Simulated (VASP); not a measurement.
# Al18H in VASP: further runs

The runs below take Al18H through single point, with PBEsol.

Everything below comes from runs of VASP 6.6.1. Logs are shortened: lines on timing, memory, paths and dates and some standing lists are left out, and cuts for length are marked.

**1. The cell of the first run**

The cell holds a slab with vacuum, 19 atoms: a = 5.728 Å, b = 8.591 Å, c = 17.677 Å, α = 90.00°, β = 90.00°, γ = 60.00°.

**2. Single point, PBEsol**

INCAR reads:

```
PREC     = Accurate       # precision mode
ENCUT    = 520            # plane-wave cutoff, eV
EDIFF    = 1E-7           # SCF threshold, eV
ISMEAR   = -1             # smearing method
SIGMA    = 0.1            # smearing width, eV
LREAL    = Auto         
LASPH    = T              # aspherical terms in the spheres
NELM     = 80             # most SCF steps
ALGO     = Normal         # electronic algorithm
ISIF     = 2              # what is computed and relaxed
LWAVE    = F              # write WAVECAR
LCHARG   = F              # write CHGCAR
GGA      = PS             # functional
NBANDS   = 42             # bands
```

KPOINTS reads:

```
Automatic mesh
0
Gamma
  3 2 1
```

POSCAR reads:

```
Al18H
1.0
    5.7275650000      0.0000000000      0.0000000000
    4.2956740000      7.4403250000      0.0000000000
    0.0000000000      0.0000000000     17.6765370000
Al H
18 1
Direct
    0.1666665958      0.1111111410      0.0565722234
    0.6666666831      0.1111111410      0.0565722234
    0.1666667458      0.4444444295      0.0565722234
    0.6666666585      0.4444444295      0.0565722234
    0.1666666204      0.7777778524      0.0565722234
    0.6666667077      0.7777778524      0.0565722234
   -0.1589534570      0.2220194682      0.1863405145
    0.3341552196      0.2256379930      0.1881262150
   -0.1589242997      0.5573046876      0.1880508043
    0.3399640497      0.5573690665      0.1884695515
   -0.1657818395      0.8958583126      0.1868989384
    0.3415110558      0.8903553272      0.1870440460
    0.0095153474     -0.0067518556      0.3193964406
    0.4949779710      0.0044760142      0.3201990299
   -0.0108811244      0.3275179512      0.3188808419
    0.5178889150      0.3186001956      0.3179478537
   -0.0146079109      0.6806584390      0.3176889795
    0.5123732710      0.6684224143      0.3191224050
    0.2675384290      0.5103716572      0.3693859267
```

Potentials or basis: VASP PAW PBE potentials, release 64 (Al, H).

The run is started by

```console
cat potpaw_PBE.64/Al/POTCAR potpaw_PBE.64/H/POTCAR > POTCAR
mpirun -np 1 vasp_std > vasp.out
```

OUTCAR:

```text
PREC = Accurate
   ENCUT = 520
   EDIFF = 1E-7
   ISMEAR = -1
   LREAL = Auto
   LASPH = T
   NELM = 80
   ISIF = 2
   GGA = PS

 ion  position               nearest neighbor table
   1  0.167  0.111  0.057-   7 2.81  12 2.83   2 2.86   4 2.86   5 2.86   3 2.86   6 2.86   2 2.86
                             8 2.87
   2  0.667  0.111  0.057-  11 2.81   7 2.85   8 2.85   1 2.86   4 2.86   3 2.86   5 2.86   6 2.86
                             1 2.86
   3  0.167  0.444  0.057-   9 2.83   8 2.84   4 2.86   2 2.86   1 2.86   5 2.86   6 2.86   4 2.86
                            10 2.89
   4  0.667  0.444  0.057-   7 2.83  10 2.84   3 2.86   2 2.86   1 2.86   5 2.86   3 2.86   6 2.86
                             9 2.88
   5  0.167  0.778  0.057-  11 2.83  10 2.85   6 2.86   2 2.86   1 2.86   3 2.86   4 2.86   6 2.86
                            12 2.87
   6  0.667  0.778  0.057-  12 2.81   9 2.85   5 2.86   2 2.86   1 2.86   3 2.86   5 2.86   4 2.86
                            11 2.87
   7  0.841  0.222  0.186-  15 2.79   1 2.81  11 2.82  16 2.83   4 2.83   8 2.84   2 2.85  12 2.86
                            10 2.88   9 2.88   8 2.89  13 2.90
   8  0.334  0.226  0.188-  16 2.80   9 2.84   3 2.84   7 2.84  11 2.85   2 2.85  14 2.86  12 2.86
                            10 2.87   1 2.87  15 2.88   7 2.89
   9  0.841  0.557  0.188-  17 2.82   3 2.83  18 2.83   8 2.84   6 2.85  10 2.86  12 2.86  10 2.87
[... 4 lines left out ...]
                            12 2.88   9 2.89  14 2.90  10 2.90
  12  0.342  0.890  0.187-   6 2.81   1 2.83  11 2.85  14 2.85   7 2.86  18 2.86   8 2.86   9 2.86
                            13 2.86  10 2.87   5 2.87  11 2.88
  13  0.010  0.993  0.319-  17 2.76  16 2.81  15 2.82  14 2.83  11 2.83  18 2.84  12 2.86  14 2.90
                             7 2.90
  14  0.495  0.004  0.320-  16 2.77  17 2.80  13 2.83  15 2.84  18 2.84  12 2.85   8 2.86  11 2.90
                            13 2.90
  15  0.989  0.328  0.319-  16 2.74   7 2.79  13 2.82  18 2.83  14 2.84   8 2.88   9 2.88  16 2.99
                            17 3.02
  16  0.518  0.319  0.318-  19 1.80  15 2.74  14 2.77   8 2.80  13 2.81   7 2.83  10 2.90  18 2.99
                            15 2.99  17 3.08
  17  0.985  0.681  0.318-  19 1.80  13 2.76  18 2.76  14 2.80  11 2.81   9 2.82  10 2.88  18 2.97
                            15 3.02  16 3.08
  18  0.512  0.668  0.319-  17 2.76   9 2.83  15 2.83  13 2.84  14 2.84  10 2.86  12 2.86  17 2.97
                            16 2.99
  19  0.268  0.510  0.369-  17 1.80  16 1.80

  LATTYP: Found a simple monoclinic cell.
 ALAT       =     5.7275650000
 B/A-ratio  =     3.0862219809
 C/A-ratio  =     1.3228756151
 COS(beta)  =    -0.1889822093

  Lattice vectors:

 A1 = (   5.7275650000,   0.0000000000,   0.0000000000)
 A2 = (   0.0000000000,   0.0000000000, -17.6765370000)
 A3 = (  -1.4318910000,   7.4403250000,   0.0000000000)

Analysis of symmetry for initial positions (statically):
=====================================================================
 Subroutine PRICEL returns:
 Original cell was already a primitive cell.

 Routine SETGRP: Setting up the symmetry group for a
 simple monoclinic supercell.

 Subroutine GETGRP returns: Found  1 space group operations
 (whereof  1 operations were pure point group operations)
 out of a pool of  4 trial point group operations.

The static configuration has the point symmetry C_1 .

Analysis of symmetry for dynamics (positions and initial velocities):
=====================================================================
 Subroutine PRICEL returns:
 Original cell was already a primitive cell.

 Routine SETGRP: Setting up the symmetry group for a
 simple monoclinic supercell.

 Subroutine GETGRP returns: Found  1 space group operations
 (whereof  1 operations were pure point group operations)
 out of a pool of  4 trial point group operations.

The dynamic configuration has the point symmetry C_1 .

 Subroutine INISYM returns: Found  1 space group operations
 (whereof  1 operations are pure point group operations),
 and found     1 'primitive' translations

----------------------------------------------------------------------------------------

                                     Primitive cell

  volume of cell :     753.2847

  direct lattice vectors                    reciprocal lattice vectors
     5.727565000  0.000000000  0.000000000     0.174594265 -0.100802054  0.000000000
     4.295674000  7.440325000  0.000000000     0.000000000  0.134402731  0.000000000
     0.000000000  0.000000000 17.676537000     0.000000000  0.000000000  0.056572167

  length of vectors
     5.727565000  8.591347462 17.676537000     0.201604096  0.134402731  0.056572167

  position of ions in fractional coordinates (direct lattice)
     0.166666596  0.111111141  0.056572223
     0.666666683  0.111111141  0.056572223
     0.166666746  0.444444430  0.056572223
     0.666666658  0.444444430  0.056572223
[... 58 lines left out ...]

 -----------------------------------------------------------------------------
|                                                                             |
|           W    W    AA    RRRRR   N    N  II  N    N   GGGG   !!!           |
|           W    W   A  A   R    R  NN   N  II  NN   N  G    G  !!!           |
|           W    W  A    A  R    R  N N  N  II  N N  N  G       !!!           |
|           W WW W  AAAAAA  RRRRR   N  N N  II  N  N N  G  GGG   !            |
|           WW  WW  A    A  R   R   N   NN  II  N   NN  G    G                |
|           W    W  A    A  R    R  N    N  II  N    N   GGGG   !!!           |
|                                                                             |
|     Your reciprocal lattice and k-lattice belong to different lattice       |
|     classes:                                                                |
|                                                                             |
|        The reciprocal lattice is simple monoclinic,                         |
|        whereas your k-lattice is hexagonal.                                 |
|                                                                             |
|     Results are often still useful ...                                      |
|                                                                             |
 -----------------------------------------------------------------------------

 Subroutine IBZKPT returns following result:
 ===========================================

 Found      4 irreducible k-points:

 Following reciprocal coordinates:
            Coordinates               Weight
  0.000000  0.000000  0.000000      1.000000
  0.333333  0.000000  0.000000      2.000000
  0.000000  0.500000  0.000000      1.000000
  0.333333  0.500000  0.000000      2.000000
   k-points           NKPTS =      4   k-points in BZ     NKDIM =      4   number of bands    NBANDS=     42
   number of dos      NEDOS =    301   number of ions     NIONS =     19
   total plane-waves  NPLWV = 430080
   dimension x,y,z NGX =    48 NGY =   64 NGZ =  140
   dimension x,y,z NGXF=    96 NGYF=  128 NGZF=  280
   ions per type =              18   1
   NGX,Y,Z   is equivalent  to a cutoff of  13.93, 12.38, 13.17 a.u.
   NGXF,Y,Z  is equivalent  to a cutoff of  27.86, 24.77, 26.33 a.u.
 SYSTEM =  unknown system
   PREC   = accura    normal or accurate (medium, high low for compatibility)
   ISTART =      0    job   : 0-new  1-cont  2-samecut
   ICHARG =      2    charge: 1-file 2-atom 10-const
   ISPIN  =      1    spin polarized calculation?
   LNONCOLLINEAR =      F non collinear calculations
   LSORBIT =      F    spin-orbit coupling
   LASPH  =      T    aspherical Exc in radial PAW
   ENCUT  =  520.0 eV  38.22 Ry    6.18 a.u.  10.65 15.97 32.87*2*pi/ulx,y,z
   NELM   =     80;   NELMIN=  2; NELMDL= -5     # of ELM steps
   EDIFF  = 0.1E-06   stopping-criterion for ELM
   LREAL  =      T    real-space projection
   EDIFFG = 0.1E-05   stopping-criterion for IOM
   NSW    =      0    number of steps for IOM
   IBRION =     -1    ionic relax: 0-MD 1-quasi-New 2-CG
   NFREE  =      0    steps in history (QN), initial steepest desc. (CG)
   ISIF   =      2    stress and relaxation
   ISYM   =      2    0-nonsym 1-usesym 2-fastsym
   POTIM  = 0.5000    time-step for ionic-motion
   TEBEG  =    0.0;   TEEND  =   0.0 temperature during run
   PSTRESS=    0.0 pullay stress
   NELECT =      55.0000    total number of electrons
   NUPDOWN=      -1.0000    fix difference up-down
   EMIN   =  10.00;   EMAX   =-10.00  energy-range for DOS
   EFERMI =   0.00;   METHOD = LEGACY
   ISMEAR =    -1;   SIGMA  =   0.10  broadening in eV -4-tet -1-fermi 0-gaus
   EFERMI_NEDOS =   21; number of points for ismear=-14 and -15
   IALGO  =     38    algorithm
   IMIX   =      4    mixing-type and parameters
     AMIX     =   0.40;   BMIX     =  1.00
     AMIX_MAG =   1.60;   BMIX_MAG =  1.00
  volume/ion in A,a.u.               =      39.65       267.55
  Fermi-wavevector in a.u.,A,eV,Ry     =   0.684241  1.293029  6.370061  0.468186
  Thomas-Fermi vector in A             =   1.763838
   LORBIT       =      0    0 simple, 1 ext, 2 COOP (PROOUT), +10 PAW based schemes
   GGA     = PS    functional components
   LHFCALC =     F    Hartree Fock is set to
   AEXX    =    0.0000 exact exchange contribution
   IVDW    =     0    specifies the selected vdW correction
   LEPSILON=     F    determine dielectric tensor
   LRPA    =     F    only Hartree local field effects (RPA)
 non-spin polarized calculation
  energy-cutoff  :      520.00
  volume of cell :      753.28
 maximum number of plane-waves:     20332
 NGX is ok and might be reduce to    42

 number of electron      55.0000000 magnetization

 Free energy of the ion-electron system (eV)
  ---------------------------------------------------
  ext. energy  EPLUGINS =         0.00000000
  ---------------------------------------------------
  free energy    TOTEN  =       -72.24028008 eV

  energy without entropy =      -71.86736959  energy(sigma->0) =      -72.05382484

 E-fermi :   0.5752     XC(G=0):  -5.0458

 val. band max:        0.5723256312   @ k =   0.0000   0.5000   0.0000
 cond. band min:       0.5789526003   @ k =   0.3333   0.0000   0.0000
 fundamental gap:      0.0066269691
 Fermi energy:         0.5751981753

 k-point     1 :       0.0000    0.0000    0.0000
  band No.  band energies     occupation
      1      -9.7921      2.00000
      2      -8.1634      2.00000
      3      -7.1845      2.00000
      4      -7.1426      2.00000
      5      -6.0466      2.00000
      6      -5.4486      2.00000
[... 157 lines left out ...]
     38       3.0757      0.00000
     39       3.1318      0.00000
 [bands above 39 left out]

------------------------ aborting loop because EDIFF is reached ----------------------------------------

  FORCE on cell =-STRESS in cart. coord.  units (eV):
  Direction    XX          YY          ZZ          XY          YZ          ZX
  --------------------------------------------------------------------------------------
  -------------------------------------------------------------------------------------
  Total       -6.9658092     -7.7509966      0.0821520      0.3712924     -0.2263396     -0.5022926
  in kB      -14.8157294    -16.4857614      0.1747309      0.7897098     -0.4814066     -1.0683369
  external PRESSURE =     -10.3755866 kB  Pullay stress =       0.0000000 kB

 VOLUME and BASIS-vectors are now :
 -----------------------------------------------------------------------------
  energy-cutoff  :      520.00
  volume of cell :      753.28
      direct lattice vectors                 reciprocal lattice vectors
     5.727565000  0.000000000  0.000000000     0.174594265 -0.100802054  0.000000000
     4.295674000  7.440325000  0.000000000     0.000000000  0.134402731  0.000000000
     0.000000000  0.000000000 17.676537000     0.000000000  0.000000000  0.056572167

 POSITION                                       TOTAL-FORCE (eV/Angst)
 -----------------------------------------------------------------------------------
      1.43189      0.82670      1.00000         0.048210     -0.060325     -0.082360
      4.29567      0.82670      1.00000        -0.033425      0.010809     -0.048274
      2.86378      3.30681      1.00000         0.044694     -0.012346      0.088208
      5.72757      3.30681      1.00000        -0.052326      0.047360      0.005793
      4.29567      5.78692      1.00000         0.077920     -0.030530      0.034779
      7.15946      5.78692      1.00000        -0.020790      0.067182     -0.018511
[... 11 lines left out ...]
      5.80598      4.97328      5.64098         0.011822      0.004603      0.001515
      3.72473      3.79733      6.52946        -0.134838     -0.080789      0.021134
 -----------------------------------------------------------------------------------
    total drift:                               -0.000864      0.000775     -0.002620

  FREE ENERGIE OF THE ION-ELECTRON SYSTEM (eV)
  ---------------------------------------------------
  free  energy   TOTEN  =       -72.2402800793 eV

  energy  without entropy=      -71.8673695921  energy(sigma->0) =      -72.05382484
```

Run time: 5.7 min. Hardware: 1 thread of Intel Xeon Platinum 8375C at 2.90GHz (Ice Lake), shared host; peak memory 0.79 GiB.

Results:

```yaml
Free_energy: -72.2403 eV
Largest_force: 0.159 eV/Å
Band_gap_on_the_k_mesh: zero (an odd number of electrons rules out a gap without spin polarisation)
```

Forces on the atoms (eV/Å):
```
Al   0.048 -0.060 -0.082
Al  -0.033  0.011 -0.048
Al   0.045 -0.012  0.088
Al  -0.052  0.047  0.006
Al   0.078 -0.031  0.035
Al  -0.021  0.067 -0.019
Al   0.004  0.003 -0.004
Al   0.003  0.007  0.003
Al   0.009  0.004  0.004
Al   0.009  0.005  0.009
Al   0.006  0.004 -0.002
Al   0.006  0.003 -0.001
Al   0.004  0.001 -0.002
Al   0.006  0.011 -0.004
Al  -0.008  0.002 -0.002
Al   0.002  0.002 -0.003
Al   0.017  0.013  0.001
Al   0.012  0.005  0.002
H   -0.135 -0.081  0.021
```

Levels at points of the mesh, in eV from the Fermi level:
```csv
k point,band 23,band 24,band 25,band 26,band 27,band 28,band 29,band 30,band 31,band 32
"(0.00, 0.00, 0.00)",-0.94,-0.49,-0.32,-0.22,-0.13,-0.06,0.07,0.12,0.59,1.05
"(0.00, 0.50, 0.00)",-1.55,-1.33,-0.69,-0.24,-0.19,-0.16,-0.05,0.00,1.04,1.25
```

Caveat: the k points lie up to 0.42 Å⁻¹ apart, too coarse for converged energies and pressures of a metal; there is no dipole correction, which matters where the two faces differ; the PAW data sets were made with another functional, which shifts forces and pressure a little.

**3. Single point, PBEsol**

INCAR reads:

```
SYSTEM = Al18H
ALGO     = Normal         ! electronic algorithm
EDIFF    = 1E-6           ! SCF threshold, eV
ENCUT    = 520            ! plane-wave cutoff, eV
GGA      = PS             ! functional
ISIF     = 2              ! what is computed and relaxed
ISMEAR   = -1             ! smearing method
LASPH    = .True.         ! aspherical terms in the spheres
LCHARG   = .False.        ! write CHGCAR
LREAL    = Auto         
LWAVE    = .False.        ! write WAVECAR
NBANDS   = 42             ! bands
NELM     = 100            ! most SCF steps
PREC     = Accurate       ! precision mode
SIGMA    = 0.1            ! smearing width, eV
```

KPOINTS reads:

```
k-points
0
Gamma
  3 2 1
  0 0 0
```

POSCAR reads:

```
Al18H
1.0
    5.7275650000      0.0000000000      0.0000000000
    4.2956740000      7.4403250000      0.0000000000
    0.0000000000      0.0000000000     17.6765370000
Al H
18 1
Direct
    0.1666665958      0.1111111410      0.0565722234
    0.6666666831      0.1111111410      0.0565722234
    0.1666667458      0.4444444295      0.0565722234
    0.6666666585      0.4444444295      0.0565722234
    0.1666666204      0.7777778524      0.0565722234
    0.6666667077      0.7777778524      0.0565722234
   -0.1610250793      0.2202182028      0.1877349053
    0.3342608298      0.2225148767      0.1879217066
   -0.1632642033      0.5551276322      0.1876366395
    0.3357625451      0.5547937758      0.1875815947
   -0.1683349974      0.8931822199      0.1876277576
    0.3379094040      0.8889282390      0.1874118782
    0.0057292414     -0.0054770457      0.3198031945
    0.4948840182      0.0001339995      0.3209328841
   -0.0031667754      0.3297161078      0.3198269548
    0.5116248157      0.3179460575      0.3189943256
   -0.0182318008      0.6725118862      0.3181210211
    0.5025268221      0.6654045354      0.3197238237
    0.3164861705      0.5444598186      0.3655001542
```

Potentials or basis: VASP PAW PBE potentials, release 64 (Al, H).

The run is started by

```console
cat potpaw_PBE.64/Al/POTCAR potpaw_PBE.64/H/POTCAR > POTCAR
mpirun -np 1 vasp_std > vasp.out
```

It took 4.8 min on 1 thread of Intel Xeon Platinum 8375C at 2.90GHz (Ice Lake), shared host; peak memory 0.8 GiB.

Results (log left out):

```yaml
Free_energy: -72.2125 eV
Largest_force: 0.119 eV/Å
Band_gap_on_the_k_mesh: zero (an odd number of electrons rules out a gap without spin polarisation)
```

Forces in eV/Å, atoms in the order of the input:
```
Al   0.082 -0.048 -0.072
Al  -0.079  0.010 -0.015
Al   0.060 -0.062  0.033
Al  -0.061  0.058  0.014
Al   0.076 -0.036  0.036
Al  -0.059  0.067 -0.014
Al  -0.005 -0.002  0.005
Al  -0.011 -0.005  0.001
Al  -0.006 -0.005 -0.003
Al  -0.010 -0.002  0.011
Al  -0.008 -0.008  0.006
Al  -0.005  0.001  0.001
Al  -0.006  0.008 -0.002
Al   0.003  0.000 -0.001
Al   0.012  0.002 -0.002
Al  -0.005  0.020  0.006
Al   0.004 -0.011  0.009
Al  -0.001  0.008 -0.001
H    0.017  0.006 -0.011
```

Levels at points of the mesh, in eV from the Fermi level:
| k point | band 25 | band 26 | band 27 | band 28 | band 29 | band 30 |
| --- | --- | --- | --- | --- | --- | --- |
| (0.00, 0.00, 0.00) | -0.29 | -0.22 | -0.15 | -0.09 | 0.06 | 0.14 |
| (0.00, 0.50, 0.00) | -0.65 | -0.24 | -0.22 | -0.17 | -0.10 | 0.01 |

Caveat: the k points lie up to 0.42 Å⁻¹ apart, too coarse for converged energies and pressures of a metal; there is no dipole correction, which matters where the two faces differ; the PAW data sets were made with another functional, which shifts forces and pressure a little.

The gap in the log of VASP goes by the Fermi energy; the results here count the filled bands.